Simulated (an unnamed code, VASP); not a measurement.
# Fe in VASP and in the unnamed code

```
Fe
1.0
     2.45202    0.00000    0.00000
    -0.81734    2.31179    0.00000
     0.00000    0.00000   16.00000
Fe
1
Cartesian
  0.0000 0.0000 8.0000
```

Alike in both runs: task single point; functional PBE; k mesh 17 × 17 × 1; occupations fermi-dirac, width 0.1 eV; collinear spin.

```csv
,VASP,unnamed code
version,VASP 6.6.1,unnamed code
potentials or method,"VASP PAW PBE potentials, release 64 (Fe)","PAW with the unnamed code's default frozen-core files, scalar-relativistic"
plane-wave cutoff (eV),520,420
valence electrons in the cell,8,16
```

```csv
,VASP,unnamed code,unnamed code less VASP
net moment per atom (μB),2.91,2.91,0.000
size of the moment on the site where the two differ most (μB),2.85,2.82,-0.026
```

Site moments also hang on the region over which each program counts them. VASP's potentials hold 8 valence electrons a cell and the unnamed code's 16, so a difference there can come from the potentials and not from the codes.

Cost of the runs:

|  | VASP | unnamed code |
| --- | --- | --- |
| wall time | not given | 5.2 s |
| run on | 1 core | 2 threads |
| processor | Intel Xeon 6975P-C (Granite Rapids) | AMD EPYC 9R45 (Zen 5) |
| launch command | `mpirun -np 1 vasp_std > vasp.out` | `dft run input.yaml --threads 2 --pin off --max-ram 6144MiB --backend cpu --events-out ev --progress --plain --runs-dir out` |

Each run was timed once on a shared host, so it is rough. A run may also have computed things that aren't shown. The unnamed code was a development build. These times show the scale of the cost.
